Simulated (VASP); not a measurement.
# BiAu (C2/m) in VASP: settings compared, part 2 of 2

VASP 6.6.1. The steps go on from the part before.

## 6. Single point, PBE

File INCAR:

```
SYSTEM = BiAu
PREC = Accurate
ENCUT = 500
EDIFF = 1E-6
ISMEAR = 0
SIGMA = 0.27211386245988
LREAL = .FALSE.
LASPH = .TRUE.
NELM = 120
ALGO = Normal
ISIF = 2
LWAVE = .FALSE.
LCHARG = .FALSE.
GGA = PE
NBANDS = 20
GGA_COMPAT = .FALSE.
```

File KPOINTS:

```
Automatic mesh
0
Gamma
  1 1 1
  0.44 0.22 0.32
```

File POSCAR:

```
BiAu
1.0
    2.2231616056     -2.2009520000      0.0000000000
    2.2231616056      2.2009520000      0.0000000000
   -0.1656758554      0.0000000000      5.7035559620
Bi Au
1 1
Direct
    0.0000000000      0.0000000000      0.5000000000
    0.0000000000      0.0000000000      0.0000000000
```

Potentials or basis: VASP PAW PBE potentials, release 64 (Bi_d, Au).

On the command line:

```sh
$ cat potpaw_PBE.64/Bi_d/POTCAR potpaw_PBE.64/Au/POTCAR > POTCAR
$ mpirun -np 1 vasp_std > vasp.out
```

OUTCAR:

```text
SYSTEM = BiAu
   PREC = Accurate
   ENCUT = 500
   EDIFF = 1E-6
   ISMEAR = 0
   LREAL = .FALSE.
   LASPH = .TRUE.
   NELM = 120
   ISIF = 2
   GGA = PE

 ion  position               nearest neighbor table
   1  0.000  0.000  0.500-   2 2.85   2 2.85
   2  0.000  0.000  0.000-   1 2.85   1 2.85

  LATTYP: Found a base centered monoclinic cell.
 ALAT       =     4.4463232112
 B/A-ratio  =     0.9900099005
 C/A-ratio  =     1.2832989067
 COS(beta)  =    -0.0290355708

[... 186 lines left out ...]

------------------------ aborting loop because EDIFF is reached ----------------------------------------

  FORCE on cell =-STRESS in cart. coord.  units (eV):
  Direction    XX          YY          ZZ          XY          YZ          ZX
  --------------------------------------------------------------------------------------
  -------------------------------------------------------------------------------------
  Total        7.6922295      4.1639807     -6.2052657      0.0000000      0.0000000     -2.8123847
  in kB      220.8032742    119.5258888   -178.1203982      0.0000000      0.0000000    -80.7287071
  external PRESSURE =      54.0695883 kB  Pullay stress =       0.0000000 kB

 VOLUME and BASIS-vectors are now :
 -----------------------------------------------------------------------------
  energy-cutoff  :      500.00
  volume of cell :       55.82
      direct lattice vectors                 reciprocal lattice vectors
     2.223161606 -2.200952000  0.000000000     0.224904928 -0.227174423  0.006532997
     2.223161606  2.200952000  0.000000000     0.224904928  0.227174423  0.006532997
    -0.165675855  0.000000000  5.703555962     0.000000000  0.000000000  0.175329217

 POSITION                                       TOTAL-FORCE (eV/Angst)
 -----------------------------------------------------------------------------------
     -0.08284      0.00000      2.85178         0.000000      0.000000      0.000000
      0.00000      0.00000      0.00000        -0.000000      0.000000      0.000000
 -----------------------------------------------------------------------------------
    total drift:                               -0.000000      0.000000      0.000000

  FREE ENERGIE OF THE ION-ELECTRON SYSTEM (eV)
  ---------------------------------------------------
  free  energy   TOTEN  =        -5.5744983413 eV

  energy  without entropy=       -5.5744983412  energy(sigma->0) =       -5.57449834
```

OSZICAR:

```text
N       E                     dE             d eps       ncg     rms          rms(c)
DAV:   1     0.218326449342E+03    0.21833E+03   -0.12688E+04    40   0.141E+03
DAV:   2     0.760907983299E+01   -0.21072E+03   -0.20444E+03    40   0.359E+02
DAV:   3    -0.543656841339E+01   -0.13046E+02   -0.12939E+02    48   0.991E+01
DAV:   4    -0.578759638222E+01   -0.35103E+00   -0.35077E+00    52   0.157E+01
DAV:   5    -0.579109634354E+01   -0.35000E-02   -0.34999E-02    44   0.155E+00    0.493E+00
DAV:   6    -0.558091745867E+01    0.21018E+00   -0.11803E+00    40   0.691E+00    0.388E+00
DAV:   7    -0.557566480989E+01    0.52526E-02   -0.39174E-02    48   0.154E+00    0.225E+00
DAV:   8    -0.557463519001E+01    0.10296E-02   -0.13612E-02    52   0.990E-01    0.113E-01
DAV:   9    -0.557448689888E+01    0.14829E-03   -0.15550E-03    44   0.413E-01    0.447E-02
DAV:  10    -0.557449111241E+01   -0.42135E-05   -0.18688E-04    44   0.110E-01    0.143E-02
DAV:  11    -0.557449662942E+01   -0.55170E-05   -0.16506E-05    44   0.408E-02    0.501E-03
DAV:  12    -0.557449806182E+01   -0.14324E-05   -0.22807E-06    40   0.104E-02    0.233E-03
DAV:  13    -0.557449834126E+01   -0.27945E-06   -0.33970E-07    24   0.476E-03
   1 F= -.55744983E+01 E0= -.55744983E+01  d E =-.584127E-10
```

stdout:

```text
POSCAR found type information on POSCAR BiAu
 POSCAR found :  2 types and       2 ions
 scaLAPACK will be used
 LDA part: xc-table for (Slater+PW92), standard interpolation
 POSCAR, INCAR and KPOINTS ok, starting setup
 FFT: planning ... GRIDC
 FFT: planning ... GRID_SOFT
 FFT: planning ... GRID
 WAVECAR not read
 entering main loop
```

Run time: 7.5 s. Hardware: 1 thread of Intel Xeon 8481C, shared host; peak memory 0.15 GiB.

What came out:

* Free energy: -5.5745 eV
* Pressure: 5.4 GPa

Caveat: the k points lie up to 2.01 Å⁻¹ apart, too coarse for converged energies, forces and pressures; so wide a smearing shifts energies and pressures; spin-orbit coupling is left out, which moves the levels of the heavy elements.

## 7. Single point, PBE+U

File INCAR:

```
PREC = Accurate ; ENCUT = 500
EDIFF = 1E-6 ; ISMEAR = -1
SIGMA = 0.08617333262145177 ; LREAL = F
LASPH = T ; NELM = 200
ALGO = Normal ; ISIF = 2
LWAVE = F ; LCHARG = T
LMAXMIX = 4 ; LDAU = T
LDAUTYPE = 2 ; LDAUL = -1 2
LDAUU = 0 4.2 ; LDAUJ = 0 0
LDAUPRINT = 1 ; GGA = PE
LELF = T ; LVHAR = T
NBANDS = 20 ; GGA_COMPAT = F
```

File KPOINTS:

```
regular mesh
0
Gamma
  2 2 3
```

POSCAR is that of step 6.

On the command line:

```sh
$ cat potpaw_PBE.64/Bi_d/POTCAR potpaw_PBE.64/Au/POTCAR > POTCAR
$ mpirun -np 1 vasp_std > vasp.out
```

It took 11 s on 1 thread of Intel Xeon 8481C, shared host; peak memory 0.16 GiB.

Results (log left out):

* Free energy: -5.3405 eV
* Pressure: 2.4 GPa
* Band gap on the k mesh: zero (bands 13 and 14 overlap by 0.36 eV)

Stress tensor (GPa, compression positive):
```
 2.68  0.00 -0.16
 0.00  3.36  0.00
-0.16  0.00  1.27
```

Levels at points of the mesh, in eV from the Fermi level:
```
           k point  band 9  band 10  band 11  band 12  band 13  band 14  band 15  band 16  band 17  band 18
(0.00, 0.00, 0.00)   -4.70    -4.70    -4.15    -4.13    -3.68     3.91     3.95     8.54     9.05     9.25
(0.50, 0.00, 0.00)   -5.27    -4.77    -4.61    -4.18    -1.90     0.01     1.18     5.11     6.25    10.56
(0.50, 0.50, 0.00)   -5.51    -3.93    -3.54    -3.22    -3.11     0.29     3.37     3.50     4.02     4.15
```

Eigenvalues of the final occupation matrices:
```csv
site,spin,trace,eigenvalues
site 2 d,1,4.56,0.88 0.92 0.92 0.92 0.93
site 2 d,2,4.56,0.88 0.92 0.92 0.92 0.93
```

Caveat: the k points lie up to 1.00 Å⁻¹ apart, too coarse for converged energies, forces and pressures; spin-orbit coupling is left out, which moves the levels of the heavy elements; U without spin polarisation on a metal has little footing; the U is typed as a test and isn't derived for this compound.

## 8. Overview

```tsv
level	U	k mesh	smearing	gap on the mesh (eV)	pressure (GPa)
PBE+U	Au d U = 2.6 eV	2 × 2 × 2	fermi-dirac 0.0680285 eV	none	0.3
PBE	-	6 × 6 × 4	methfessel-paxton 0.22 eV	none	0.5
PBE	-	2 × 2 × 1	gaussian 0.1 eV	1.13	2.8
PBE	-	1 × 1 × 1, shifted	gaussian 0.272114 eV	-	5.4
PBE+U	Au d U = 4.2 eV	2 × 2 × 3	fermi-dirac 0.0861733 eV	none	2.4
```

Alike in all rows: task single point; potentials or basis VASP PAW PBE potentials, release 64 (Bi_d, Au); no spin polarisation; cell as given; cutoff (eV) 500.

Caveats: some runs use coarse meshes; spin-orbit coupling is left out, which moves the levels of the heavy elements; U without spin polarisation on a metal has little footing (at least some runs); the U is typed as a test and isn't derived for this compound (at least some runs); so wide a smearing shifts energies and pressures (at least some runs).

Absolute energies hang on the potentials; compare differences alone.
